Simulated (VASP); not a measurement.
# BeTe (R3m) in VASP: single point with HSE06

Aim: the single point of BeTe with HSE06.

All numbers are computed with VASP 6.6.1; they aren't measurements. Logs are shortened: lines on timing, memory, paths and dates and some standing lists are left out, and cuts for length are marked.

## (1) The cell of the first run

The structure is trigonal, space group R3m (No. 160). Conventional cell: a = 4.120 Å, b = 4.120 Å, c = 9.692 Å, α = 90.00°, β = 90.00°, γ = 120.00°. Be (site symmetry 3m) has 4 Te at 2.45 to 2.50 Å within 3.2 Å. Te (site symmetry 3m) has 4 Be at 2.45 to 2.50 Å within 3.2 Å.

## (2) Single point, HSE06 (epitaxial 111 strain +3.0%)

POSCAR reads:

```
BeTe
1.0
   -0.0771512362      2.8363310980      2.8363310980
    2.8363310980     -0.0771512362      2.8363310980
    2.8363310980      2.8363310980     -0.0771512362
Be Te
1 1
Direct
   -0.0013260085     -0.0013260085     -0.0013260085
    0.2513260085      0.2513260085      0.2513260085
```

INCAR.step1 reads:

```
SYSTEM = BeTe
  PREC = Accurate
  ENCUT = 520
  EDIFF = 1E-5
  ISMEAR = 0
  SIGMA = 0.01
  LREAL = .FALSE.
  LASPH = .TRUE.
  NELM = 80
  ALGO = Normal
  ISIF = 2
  LWAVE = .TRUE.
  LCHARG = .FALSE.
  NBANDS = 11
  GGA = PE
```

INCAR.step2 reads:

```
SYSTEM = BeTe
  PREC = Accurate
  ENCUT = 520
  EDIFF = 1E-7
  ISMEAR = 0
  SIGMA = 0.01
  LREAL = .FALSE.
  LASPH = .TRUE.
  NELM = 80
  ALGO = Normal
  ISIF = 2
  LWAVE = .FALSE.
  LCHARG = .FALSE.
  GGA = PE
  LHFCALC = .TRUE.
  HFSCREEN = 0.2079
  PRECFOCK = Normal
  NBANDS = 11
  ISTART = 1
```

KPOINTS reads:

```
regular mesh
0
G
  6 6 6
  0 0 0
```

Potentials or basis: VASP PAW PBE potentials, release 64 (Be, Te).

Command:

```
$ cat potpaw_PBE.64/Be/POTCAR potpaw_PBE.64/Te/POTCAR > POTCAR
$ cp INCAR.step1 INCAR
$ mpirun -np 1 vasp_std > vasp.out
$ cp INCAR.step2 INCAR
$ mpirun -np 1 vasp_std > vasp.out
```

OUTCAR:

```text
SYSTEM = BeTe
   PREC = Accurate
   ENCUT = 520
   EDIFF = 1E-7
   ISMEAR = 0
   LREAL = .FALSE.
   LASPH = .TRUE.
   NELM = 80
   ISIF = 2
   GGA = PE
   LHFCALC = .TRUE.
   HFSCREEN = 0.2079
   PRECFOCK = Normal
   ISTART = 1

 ion  position               nearest neighbor table
   1  0.999  0.999  0.999-   2 2.45   2 2.50   2 2.50   2 2.50
   2  0.251  0.251  0.251-   1 2.45   1 2.50   1 2.50   1 2.50

  LATTYP: Found a trigonal (rhomboedric) cell.
 ALAT       =     4.0119198033
 COS(alpha) =     0.4726240848

  Lattice vectors:

 A1 = (  -0.0771512362,   2.8363310980,   2.8363310980)
 A2 = (   2.8363310980,  -0.0771512362,   2.8363310980)
 A3 = (   2.8363310980,   2.8363310980,  -0.0771512362)

Analysis of symmetry for initial positions (statically):
=====================================================================
 Subroutine PRICEL returns:
 Original cell was already a primitive cell.

 Routine SETGRP: Setting up the symmetry group for a
 trigonal (rhombohedral) supercell.

 Subroutine GETGRP returns: Found  6 space group operations
 (whereof  6 operations were pure point group operations)
 out of a pool of 12 trial point group operations.

The static configuration has the point symmetry C_3v.

Analysis of symmetry for dynamics (positions and initial velocities):
=====================================================================
 Subroutine PRICEL returns:
 Original cell was already a primitive cell.

 Routine SETGRP: Setting up the symmetry group for a
 trigonal (rhombohedral) supercell.

 Subroutine GETGRP returns: Found  6 space group operations
 (whereof  6 operations were pure point group operations)
 out of a pool of 12 trial point group operations.

The dynamic configuration has the point symmetry C_3v.

 Subroutine INISYM returns: Found  6 space group operations
 (whereof  6 operations are pure point group operations),
 and found     1 'primitive' translations

----------------------------------------------------------------------------------------

                                     Primitive cell

  volume of cell :      47.4968

  direct lattice vectors                    reciprocal lattice vectors
    -0.077151236  2.836331098  2.836331098    -0.169249686  0.173982187  0.173982187
[... 95 lines left out ...]
   TEBEG  =    0.0;   TEEND  =   0.0 temperature during run
   PSTRESS=    0.0 pullay stress
   NELECT =       8.0000    total number of electrons
   NUPDOWN=      -1.0000    fix difference up-down
   EMIN   =  10.00;   EMAX   =-10.00  energy-range for DOS
   EFERMI =   0.00;   METHOD = LEGACY
   ISMEAR =     0;   SIGMA  =   0.01  broadening in eV -4-tet -1-fermi 0-gaus
   EFERMI_NEDOS =   21; number of points for ismear=-14 and -15
   IALGO  =     38    algorithm
   IMIX   =      1    mixing-type and parameters
     AMIX     =   0.40;   BMIX     =  1.00
     AMIX_MAG =   1.60;   BMIX_MAG =  1.00
  volume/ion in A,a.u.               =      23.75       160.26
  Fermi-wavevector in a.u.,A,eV,Ry     =   0.904100  1.708502 11.121368  0.817397
  Thomas-Fermi vector in A             =   2.027506
   LORBIT       =      0    0 simple, 1 ext, 2 COOP (PROOUT), +10 PAW based schemes
   GGA     = PE    functional components
   LHFCALC =     T    Hartree Fock is set to
   PRECFOCK=normal    Normal, Fast or Accurate (Low or Medium for compatibility)
   ENCUT4O =  -1.0   cutoff for four orbital integrals eV
   NKREDX  =     1    reduce k-point grid by
   NKREDY  =     1    reduce k-point grid by
   NKREDZ  =     1    reduce k-point grid by
   AEXX    =    0.2500 exact exchange contribution
   HFSCREEN=    0.2079 screening length (either q_TF or 0.3 A-1)
   HFSCREENC=   0.2079 screening length for correlation (either q_TF or 0.3 A-1)
   ENCUTFOCK=  -1.0 apply spherical cutoff to Coloumb kernel
   IVDW    =     0    specifies the selected vdW correction
   LEPSILON=     F    determine dielectric tensor
   LRPA    =     F    only Hartree local field effects (RPA)
 non-spin polarized calculation
 Gauss-broadening in eV      SIGMA  =   0.01
  energy-cutoff  :      520.00
  volume of cell :       47.50
 maximum number of plane-waves:      1303
 NGX is ok and might be reduce to    30
  NGX = 24; NGY = 24; NGZ = 24

 number of electron       8.0000000 magnetization

 Free energy of the ion-electron system (eV)
  ---------------------------------------------------
  ext. energy  EPLUGINS =         0.00000000
  ---------------------------------------------------
  free energy    TOTEN  =        -8.70435837 eV

  energy without entropy =       -8.70435837  energy(sigma->0) =       -8.70435837

 E-fermi :   4.1846     XC(G=0):  -7.3731

 val. band max:        4.1075272134   @ k =   0.0000   0.0000   0.0000
 cond. band min:       6.6941992838   @ k =   0.5000   0.5000   0.0000
 fundamental gap:      2.5866720704
 Fermi energy:         4.1845806415

 k-point     1 :       0.0000    0.0000    0.0000
  band No.  band energies     occupation
      1      -9.0800      2.00000
      2       3.8682      2.00000
      3       3.8682      2.00000
      4       4.1075      2.00000
      5       7.9318      0.00000
      6       8.3362      0.00000
      7       8.3362      0.00000
      8       8.9127      0.00000
      9      13.2206      0.00000
     10      15.1095      0.00000
     11      15.1095      0.00000
[... 309 lines left out ...]
 k-point    24 :      -0.3333    0.5000    0.1667
  band No.  band energies     occupation
      1      -7.2044      2.00000
      2      -1.0253      2.00000
      3       0.5676      2.00000
      4       0.9302      2.00000
      5       8.3750      0.00000
      6       9.1444      0.00000
      7      11.9384      0.00000
      8      12.6499      0.00000
      9      15.7806      0.00000
     10      16.4840      0.00000
     11      17.7787      0.00000

 [... further k-points ...]
[... 5 lines left out ...]
  --------------------------------------------------------------------------------------
  -------------------------------------------------------------------------------------
  Total       -1.0061723     -1.0061723     -1.0061723      0.3741212      0.3741212      0.3741212
  in kB      -33.9405133    -33.9405133    -33.9405133     12.6199721     12.6199721     12.6199721
  external PRESSURE =     -33.9405133 kB  Pullay stress =       0.0000000 kB

 VOLUME and BASIS-vectors are now :
 -----------------------------------------------------------------------------
  energy-cutoff  :      520.00
  volume of cell :       47.50
      direct lattice vectors                 reciprocal lattice vectors
    -0.077151236  2.836331098  2.836331098    -0.169249686  0.173982187  0.173982187
     2.836331098 -0.077151236  2.836331098     0.173982187 -0.169249686  0.173982187
     2.836331098  2.836331098 -0.077151236     0.173982187  0.173982187 -0.169249686

 POSITION                                       TOTAL-FORCE (eV/Angst)
 -----------------------------------------------------------------------------------
      5.58809      5.58809      5.58809         0.000244      0.000244      0.000244
      1.40630      1.40630      1.40630        -0.000244     -0.000244     -0.000244
 -----------------------------------------------------------------------------------
    total drift:                                0.000127      0.000132      0.000134

  FREE ENERGIE OF THE ION-ELECTRON SYSTEM (eV)
  ---------------------------------------------------
  free  energy   TOTEN  =        -8.7043583687 eV

  energy  without entropy=       -8.7043583687  energy(sigma->0) =       -8.70435837
```

OSZICAR.step1:

```text
N       E                     dE             d eps       ncg     rms          rms(c)
DAV:   1     0.198213079566E+02    0.19821E+02   -0.33411E+03   704   0.588E+02
DAV:   2    -0.646690819439E+01   -0.26288E+02   -0.25269E+02   908   0.915E+01
DAV:   3    -0.767039640190E+01   -0.12035E+01   -0.12017E+01   945   0.207E+01
DAV:   4    -0.768223609935E+01   -0.11840E-01   -0.11838E-01   826   0.231E+00
DAV:   5    -0.768249603551E+01   -0.25994E-03   -0.25993E-03   894   0.330E-01    0.377E+00
DAV:   6    -0.761207882894E+01    0.70417E-01   -0.75795E-02   827   0.111E+00    0.227E+00
DAV:   7    -0.758964024976E+01    0.22439E-01   -0.79679E-02   815   0.125E+00    0.371E-01
DAV:   8    -0.759047569220E+01   -0.83544E-03   -0.51116E-03   794   0.404E-01    0.834E-02
DAV:   9    -0.759070441850E+01   -0.22873E-03   -0.25466E-04   870   0.953E-02    0.360E-02
DAV:  10    -0.759078123860E+01   -0.76820E-04   -0.93988E-05   755   0.504E-02    0.144E-02
DAV:  11    -0.759078338624E+01   -0.21476E-05   -0.21439E-06   712   0.921E-03
   1 F= -.75907834E+01 E0= -.75907834E+01  d E =-.119341E-12
```

Wall time 34 min (1 thread of AMD EPYC 7R13 (Zen 3), shared host); peak memory 0.28 GiB.

Results:

| Property | Result |
| --- | --- |
| Free energy | -8.7044 eV |
| Pressure | -3.4 GPa |
| Band gap on the k mesh | 2.59 eV (least direct gap 3.82 eV) |

Stress tensor (GPa, compression positive):
```
-3.39  1.26  1.26
 1.26 -3.39  1.26
 1.26  1.26 -3.39
```

Levels at points of the mesh, in eV from the valence-band top:
```csv
k point,band 1,band 2,band 3,band 4,band 5,band 6,band 7,band 8
"(0.00, 0.00, 0.00)",-13.19,-0.24,-0.24,0.00,3.82,4.23,4.23,4.81
"(0.50, 0.00, 0.00)",-11.88,-5.85,-1.24,-1.16,3.60,5.27,5.52,8.75
"(0.50, 0.50, 0.00)",-11.33,-5.47,-2.94,-2.64,2.59,3.35,10.35,10.54
"(0.50, 0.50, 0.50)",-11.69,-5.83,-1.47,-1.47,3.20,5.19,5.19,8.47
```

Caveat: the cell differs from its parent crystal (epitaxial 111 strain +3.0%); the cell stands under tension; the PAW data sets were made with another functional, which shifts forces and pressure a little; spin-orbit coupling is left out, which moves the levels of the heavy elements. A k mesh can miss the band edges.
